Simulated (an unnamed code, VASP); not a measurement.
# One calculation of AlGaN2, two programs

INCAR

```
PREC = Accurate
ENCUT = 600
EDIFF = 1E-6
ISMEAR = 0
SIGMA = 0.05
LREAL = False
LASPH = True
NELM = 120
ALGO = Normal
ISIF = 2
LWAVE = False
LCHARG = True
GGA = CA
LELF = True
LVHAR = True
NBANDS = 21
GGA_COMPAT = False
```

KPOINTS

```
regular mesh
0
Gamma
  8 8 6
```

Contents of POSCAR:

```
AlGaN2
1.0
    3.0937638930      0.0000000000      0.0000000000
    0.0000000000      3.0937638930      0.0000000000
    0.0000000000      0.0000000000      4.3574803709
Al Ga N
1 1 2
Direct
    0.5000000000      0.5000000000      0.5000000000
    0.0000000000      0.0000000000      0.0000000000
    0.5000000000      0.0000000000      0.7382648100
    0.0000000000      0.5000000000      0.2617351900
```

Input for the unnamed code:

```yaml
crystal:
  lattice:
    - [3.093763893, 0.0, 0.0]
    - [0.0, 3.093763893, 0.0]
    - [0.0, 0.0, 4.3574803709]
  atoms:
    - { symbol: Al, position: [0.5, 0.5, 0.5] }
    - { symbol: Ga, position: [0.0, 0.0, 0.0] }
    - { symbol: "N", position: [0.5, 0.0, 0.73826481] }
    - { symbol: "N", position: [0.0, 0.5, 0.26173519] }
basis:
  ecutwfc: 420
kpoints:
  mp_grid: { grid: [8, 8, 6] }
hamiltonian:
  xc: lda
scf:
  occupations: { method: gaussian, width: 0.05 }
output:
  forces: true
  stress: true
  eigenvalues: true
```

Change from the starting cell: strain -0.015 along x and y, -0.015 along z, atoms carried along.

Alike in both runs: task single point; functional LDA; k mesh 8 × 8 × 6; occupations gaussian, width 0.05 eV; no spin polarisation.

|  | VASP | unnamed code |
| --- | --- | --- |
| version | VASP 6.6.1 | unnamed code |
| potentials or method | VASP PAW LDA potentials, release 64 (Al, Ga_d, N) | scalar-relativistic, plane waves, PAW |
| plane-wave cutoff (eV) | 600 | 420 |
| valence electrons in the cell | 26 | 26 |

|  | VASP | unnamed code | unnamed code less VASP |
| --- | --- | --- | --- |
| gap on the k mesh at the Fermi level (eV) | 3.21 | 3.20 | -0.011 |
| least direct gap on the mesh (eV) | 3.21 | 3.20 | -0.011 |
| pressure (GPa) | 5.1 | 4.3 | -0.87 |
| traceless stress, the component that is largest in VASP (GPa) | -0.22 | -0.22 | -0.009 |
| rms of the force components (eV/Å) | 0.071 | 0.083 | +0.0112 |

LDA's correlation is that of Perdew and Zunger in VASP and of Perdew and Wang (1992) in the unnamed code. Atom by atom the forces differ by 0.011 eV/Å (rms over components).

Cost of the runs:

- unnamed code: 8.4 s of wall time on 1 thread of an Intel Xeon at 2.5 GHz (Skylake/Cascade Lake), started by `dft run input.yaml --threads 1 --pin off --max-ram 2560MiB --backend cpu --events-out ev --progress --plain --runs-dir out`.

Each run was timed once on a host shared with other jobs, which can slow it. A run may also have computed things that aren't shown. The unnamed code was a development build.
